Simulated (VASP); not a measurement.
# O (R-3m) in VASP: single point with r2SCAN

Aim: the single point of O with r2SCAN.

Everything below comes from runs of VASP 6.6.1. Logs are shortened: lines on timing, memory, paths and dates and some standing lists are left out, and cuts for length are marked.

**1. The cell of the first run**

Symmetry: R-3m, No. 166, trigonal system. Conventional cell: a = 3.350 Å, b = 3.350 Å, c = 11.196 Å, α = 90.00°, β = 90.00°, γ = 120.00°. Within 1.6 Å of O (site symmetry 3m) lie 1 O at 1.22 Å.

**2. Single point, r2SCAN**

POSCAR

```
O
1.0
    1.6749479049      0.9670316238      3.7319995215
   -1.6749479049      0.9670316238      3.7319995215
    0.0000000000     -1.9340632475      3.7319995215
O
2
Direct
    0.0546147200      0.0546147200      0.0546147200
    0.9453852800      0.9453852800      0.9453852800
```

INCAR.step1

```
PREC     = Accurate       # precision mode
ENCUT    = 1480           # plane-wave cutoff, eV
ISMEAR   = 0              # smearing method
SIGMA    = 0.1            # smearing width, eV
LREAL    = False          # projectors in reciprocal space
LASPH    = True           # aspherical terms in the spheres
NELM     = 120            # most SCF steps
NBANDS   = 13             # bands
GGA      = PE             # functional
ALGO     = Normal         # electronic algorithm
EDIFF    = 1E-5           # SCF threshold, eV
LWAVE    = True           # write WAVECAR
LCHARG   = False          # write CHGCAR
GGA_COMPAT= False
```

INCAR.step2

```
PREC     = Accurate       # precision mode
ENCUT    = 1480           # plane-wave cutoff, eV
EDIFF    = 1E-6           # SCF threshold, eV
ISMEAR   = 0              # smearing method
SIGMA    = 0.1            # smearing width, eV
LREAL    = False          # projectors in reciprocal space
LASPH    = True           # aspherical terms in the spheres
NELM     = 120            # most SCF steps
ALGO     = Normal         # electronic algorithm
ISIF     = 2              # what is computed and relaxed
LWAVE    = False          # write WAVECAR
LCHARG   = False          # write CHGCAR
METAGGA  = R2SCAN         # meta-GGA
LMIXTAU  = True         
NBANDS   = 13             # bands
ISTART   = 1            
GGA_COMPAT= False
```

KPOINTS

```
regular mesh
0
Gamma
  8 8 8
```

Potentials or basis: VASP PAW PBE potentials, release 64 (O_h).

Launch:

```
$ cat potpaw_PBE.64/O_h/POTCAR > POTCAR
$ cp INCAR.step1 INCAR
$ mpirun -np 1 vasp_std > vasp.out
$ cp INCAR.step2 INCAR
$ mpirun -np 1 vasp_std > vasp.out
```

OUTCAR:

```text
PREC = Accurate
   ENCUT = 1480
   EDIFF = 1E-6
   ISMEAR = 0
   LREAL = False
   LASPH = True
   NELM = 120
   ISIF = 2
   METAGGA = R2SCAN
   ISTART = 1

 ion  position               nearest neighbor table
   1  0.055  0.055  0.055-   2 1.22
   2  0.945  0.945  0.945-   1 1.22

  LATTYP: Found a trigonal (rhomboedric) cell.
 ALAT       =     4.2033820995
 COS(alpha) =     0.6824333683

  Lattice vectors:

 A1 = (   1.6749479049,   0.9670316238,   3.7319995215)
 A2 = (  -1.6749479049,   0.9670316238,   3.7319995215)
 A3 = (   0.0000000000,  -1.9340632475,   3.7319995215)

Analysis of symmetry for initial positions (statically):
=====================================================================
 Subroutine PRICEL returns:
 Original cell was already a primitive cell.

 Routine SETGRP: Setting up the symmetry group for a
 trigonal (rhombohedral) supercell.

 Subroutine GETGRP returns: Found 12 space group operations
 (whereof 12 operations were pure point group operations)
 out of a pool of 12 trial point group operations.

The static configuration has the point symmetry D_3d.

Analysis of symmetry for dynamics (positions and initial velocities):
=====================================================================
 Subroutine PRICEL returns:
 Original cell was already a primitive cell.

 Routine SETGRP: Setting up the symmetry group for a
 trigonal (rhombohedral) supercell.

 Subroutine GETGRP returns: Found 12 space group operations
 (whereof 12 operations were pure point group operations)
 out of a pool of 12 trial point group operations.

The dynamic configuration has the point symmetry D_3d.

 Subroutine INISYM returns: Found 12 space group operations
 (whereof 12 operations are pure point group operations),
 and found     1 'primitive' translations

----------------------------------------------------------------------------------------

                                     Primitive cell

  volume of cell :      36.2689

  direct lattice vectors                    reciprocal lattice vectors
     1.674947905  0.967031624  3.731999522     0.298516747  0.172348724  0.089317625
    -1.674947905  0.967031624  3.731999522    -0.298516747  0.172348724  0.089317625
     0.000000000 -1.934063247  3.731999522     0.000000000 -0.344697449  0.089317625

  length of vectors
     4.203382099  4.203382099  4.203382099     0.356081408  0.356081408  0.356081408

  position of ions in fractional coordinates (direct lattice)
     0.054614720  0.054614720  0.054614720
     0.945385280  0.945385280  0.945385280

  ion indices of the primitive-cell ions
   primitive index   ion index
                 1           1
                 2           2

----------------------------------------------------------------------------------------

 KPOINTS: regular mesh

Automatic generation of k-mesh.
 Grid dimensions read from file:
 generate k-points for:    8    8    8

 Generating k-lattice:

  Cartesian coordinates                     Fractional coordinates (reciprocal lattice)
     0.037314593  0.021543591  0.011164703     0.125000000  0.000000000  0.000000000
    -0.037314593  0.021543591  0.011164703     0.000000000  0.125000000  0.000000000
     0.000000000 -0.043087181  0.011164703     0.000000000  0.000000000  0.125000000

  Length of vectors
     0.044510176  0.044510176  0.044510176

  Shift w.r.t. Gamma in fractional coordinates (k-lattice)
     0.000000000  0.000000000  0.000000000

 Subroutine IBZKPT returns following result:
 ===========================================

 Found     65 irreducible k-points:

 Following reciprocal coordinates:
            Coordinates               Weight
  0.000000  0.000000  0.000000      1.000000
  0.125000  0.000000 -0.000000      6.000000
  0.250000  0.000000 -0.000000      6.000000
  0.375000  0.000000  0.000000      6.000000
  0.500000  0.000000 -0.000000      3.000000
  0.125000  0.125000 -0.000000      6.000000
[... 16 lines left out ...]
  0.250000  0.125000  0.125000      6.000000
  0.375000  0.125000  0.125000      6.000000
 [... further k-points ...]
   k-points           NKPTS =     65   k-points in BZ     NKDIM =     65   number of bands    NBANDS=     13
   number of dos      NEDOS =    301   number of ions     NIONS =      2
   total plane-waves  NPLWV = 157464
   dimension x,y,z NGX =    54 NGY =   54 NGZ =   54
   dimension x,y,z NGXF=   108 NGYF=  108 NGZF=  108
   ions per type =               2
   NGX,Y,Z   is equivalent  to a cutoff of  21.36, 21.36, 21.36 a.u.
   NGXF,Y,Z  is equivalent  to a cutoff of  42.71, 42.71, 42.71 a.u.
 SYSTEM =  unknown system
   PREC   = accura    normal or accurate (medium, high low for compatibility)
   ISTART =      1    job   : 0-new  1-cont  2-samecut
   ICHARG =      0    charge: 1-file 2-atom 10-const
   ISPIN  =      1    spin polarized calculation?
   LNONCOLLINEAR =      F non collinear calculations
   LSORBIT =      F    spin-orbit coupling
   LASPH  =      T    aspherical Exc in radial PAW
   ENCUT  = 1480.0 eV 108.78 Ry   10.43 a.u.  13.19 13.19 13.19*2*pi/ulx,y,z
   NELM   =    120;   NELMIN=  2; NELMDL=  0     # of ELM steps
   EDIFF  = 0.1E-05   stopping-criterion for ELM
   LREAL  =      F    real-space projection
   EDIFFG = 0.1E-04   stopping-criterion for IOM
   NSW    =      0    number of steps for IOM
   IBRION =     -1    ionic relax: 0-MD 1-quasi-New 2-CG
   NFREE  =      0    steps in history (QN), initial steepest desc. (CG)
   ISIF   =      2    stress and relaxation
   ISYM   =      2    0-nonsym 1-usesym 2-fastsym
   POTIM  = 0.5000    time-step for ionic-motion
   TEBEG  =    0.0;   TEEND  =   0.0 temperature during run
   PSTRESS=    0.0 pullay stress
   NELECT =      12.0000    total number of electrons
   NUPDOWN=      -1.0000    fix difference up-down
   EMIN   =  10.00;   EMAX   =-10.00  energy-range for DOS
   EFERMI =   0.00;   METHOD = LEGACY
   ISMEAR =     0;   SIGMA  =   0.10  broadening in eV -4-tet -1-fermi 0-gaus
   EFERMI_NEDOS =   21; number of points for ismear=-14 and -15
   IALGO  =     38    algorithm
   IMIX   =      4    mixing-type and parameters
     AMIX     =   0.40;   BMIX     =  1.00
     AMIX_MAG =   1.60;   BMIX_MAG =  1.00
  volume/ion in A,a.u.               =      18.13       122.38
  Fermi-wavevector in a.u.,A,eV,Ry     =   1.132288  2.139714 17.443710  1.282077
  Thomas-Fermi vector in A             =   2.268989
   LORBIT       =      0    0 simple, 1 ext, 2 COOP (PROOUT), +10 PAW based schemes
   METAGGA = R2SCAN    functional components
   LHFCALC =     F    Hartree Fock is set to
   AEXX    =    0.0000 exact exchange contribution
   IVDW    =     0    specifies the selected vdW correction
   LEPSILON=     F    determine dielectric tensor
   LRPA    =     F    only Hartree local field effects (RPA)
 non-spin polarized calculation
 Gauss-broadening in eV      SIGMA  =   0.10
  energy-cutoff  :     1480.00
  volume of cell :       36.27
 maximum number of plane-waves:      4740
 NGX is ok and might be reduce to    54

 number of electron      12.0000000 magnetization

 Free energy of the ion-electron system (eV)
  ---------------------------------------------------
  ext. energy  EPLUGINS =         0.00000000
  ---------------------------------------------------
  free energy    TOTEN  =       -10.84495874 eV

  energy without entropy =      -10.81939571  energy(sigma->0) =      -10.83217723

 E-fermi :  -1.9412     XC(G=0):  -7.5566

 val. band max:       -1.9463894020   @ k =   0.5000   0.0000  -0.0000
 cond. band min:      -1.9393464051   @ k =   0.5000   0.3750   0.2500
 fundamental gap:      0.0070429969
 Fermi energy:        -1.9412376254

 k-point     1 :       0.0000    0.0000    0.0000
  band No.  band energies     occupation
      1     -29.6405      2.00000
      2     -16.8272      2.00000
      3     -10.0940      2.00000
      4      -8.5588      2.00000
      5      -8.5588      2.00000
      6      -1.7214      0.00187
      7      -1.7214      0.00187
      8       5.0241      0.00000
      9       9.2548      0.00000
     10      12.2530      0.00000
     11      14.5283      0.00000
     12      17.0517      0.00000
     13      17.0517      0.00000

 k-point     2 :       0.1250    0.0000   -0.0000
  band No.  band energies     occupation
      1     -29.6276      2.00000
      2     -16.8267      2.00000
      3     -10.0468      2.00000
      4      -8.6733      2.00000
      5      -8.5812      2.00000
      6      -1.7968      0.04105
      7      -1.7549      0.00840
      8       5.3526      0.00000
      9       9.2105      0.00000
     10      12.2488      0.00000
     11      14.7733      0.00000
     12      15.5492      0.00000
     13      17.4240      0.00000

 k-point     3 :       0.2500    0.0000   -0.0000
  band No.  band energies     occupation
      1     -29.5962      2.00000
      2     -16.8250      2.00000
      3      -9.9217      2.00000
      4      -8.9515      2.00000
      5      -8.6344      2.00000
      6      -1.9709      1.32551
      7      -1.8349      0.13268
      8       6.2090      0.00000
      9       9.1069      0.00000
     10      12.5053      0.00000
     11      12.8813      0.00000
     12      16.3763      0.00000
     13      16.4998      0.00000

 k-point     4 :       0.3750    0.0000    0.0000
  band No.  band energies     occupation
      1     -29.5647      2.00000
      2     -16.8227      2.00000
      3      -9.7515      2.00000
      4      -9.2636      2.00000
      5      -8.6869      2.00000
      6      -2.1344      1.99371
      7      -1.9140      0.69973
      8       7.2393      0.00000
      9       9.1034      0.00000
     10      11.0429      0.00000
     11      13.2064      0.00000
     12      15.1043      0.00000
     13      17.4976      0.00000

 k-point     5 :       0.5000    0.0000   -0.0000
  band No.  band energies     occupation
      1     -29.5515      2.00000
      2     -16.8216      2.00000
      3      -9.5875      2.00000
      4      -9.4836      2.00000
      5      -8.7084      2.00000
      6      -2.1991      1.99974
      7      -1.9464      1.05808
      8       7.7645      0.00000
      9       9.5369      0.00000
     10       9.8395      0.00000
     11      14.0753      0.00000
     12      14.1356      0.00000
     13      17.8999      0.00000
[... 257 lines left out ...]
 k-point    22 :       0.1250    0.1250    0.1250
  band No.  band energies     occupation
      1     -29.6360      2.00000
      2     -16.8936      2.00000
      3      -9.9612      2.00000
      4      -8.5675      2.00000
      5      -8.5675      2.00000
      6      -1.6985      0.00060
      7      -1.6985      0.00060
      8       5.0015      0.00000
      9       9.1465      0.00000
     10      11.0284      0.00000
     11      16.3143      0.00000
     12      16.8619      0.00000
     13      16.8619      0.00000

 k-point    23 :       0.2500    0.1250    0.1250
  band No.  band energies     occupation
      1     -29.6209      2.00000
      2     -16.9231      2.00000
      3      -9.8461      2.00000
      4      -8.7026      2.00000
      5      -8.5840      2.00000
      6      -1.7482      0.00634
      7      -1.7380      0.00406
      8       5.3162      0.00000
      9       9.0193      0.00000
     10      10.8782      0.00000
     11      14.7174      0.00000
     12      17.3333      0.00000
     13      17.4327      0.00000

 k-point    24 :       0.3750    0.1250    0.1250
  band No.  band energies     occupation
      1     -29.5896      2.00000
      2     -16.9199      2.00000
      3      -9.6961      2.00000
      4      -9.0076      2.00000
      5      -8.6374      2.00000
      6      -1.9189      0.75155
      7      -1.8279      0.10912
      8       6.1380      0.00000
      9       9.0978      0.00000
     10      11.2023      0.00000
     11      12.3573      0.00000
     12      17.9928      0.00000
     13      18.3044      0.00000

 [... further k-points ...]
[... 5 lines left out ...]
  --------------------------------------------------------------------------------------
  -------------------------------------------------------------------------------------
  Total       -1.1195774     -1.1195774     -1.6194013      0.0000000     -0.0000000      0.0000000
  in kB      -49.4572405    -49.4572405    -71.5369208      0.0000000     -0.0000000      0.0000000
  external PRESSURE =     -56.8171340 kB  Pullay stress =       0.0000000 kB

 VOLUME and BASIS-vectors are now :
 -----------------------------------------------------------------------------
  energy-cutoff  :     1480.00
  volume of cell :       36.27
      direct lattice vectors                 reciprocal lattice vectors
     1.674947905  0.967031624  3.731999522     0.298516747  0.172348724  0.089317625
    -1.674947905  0.967031624  3.731999522    -0.298516747  0.172348724  0.089317625
     0.000000000 -1.934063247  3.731999522     0.000000000 -0.344697449  0.089317625

 POSITION                                       TOTAL-FORCE (eV/Angst)
 -----------------------------------------------------------------------------------
      0.00000      0.00000      0.61147         0.000000     -0.000000     -1.086657
      0.00000      0.00000     10.58453         0.000000      0.000000      1.086657
 -----------------------------------------------------------------------------------
    total drift:                                0.000000     -0.000000      0.000000

  FREE ENERGIE OF THE ION-ELECTRON SYSTEM (eV)
  ---------------------------------------------------
  free  energy   TOTEN  =       -10.8449587404 eV

  energy  without entropy=      -10.8193957105  energy(sigma->0) =      -10.83217723
```

Wall time 21 min (1 thread of Intel Xeon Platinum 8259CL at 2.50GHz (Skylake/Cascade Lake), shared host); peak memory 0.46 GiB.

What came out:

```
Free energy            : -10.8450 eV
Pressure               : -5.7 GPa
Largest force          : 1.087 eV/Å
Band gap on the k mesh : zero (bands 6 and 7 overlap by 0.52 eV)
```

Forces on the atoms (eV/Å):
```
O    0.000  0.000 -1.087
O    0.000  0.000  1.087
```

Stress tensor (GPa, compression positive):
```
-4.95  0.00  0.00
 0.00 -4.95  0.00
 0.00  0.00 -7.15
```

Caveat: spin is off for a triplet molecule; the cell stands under tension; the PAW data sets were made with another functional, which shifts forces and pressure a little.
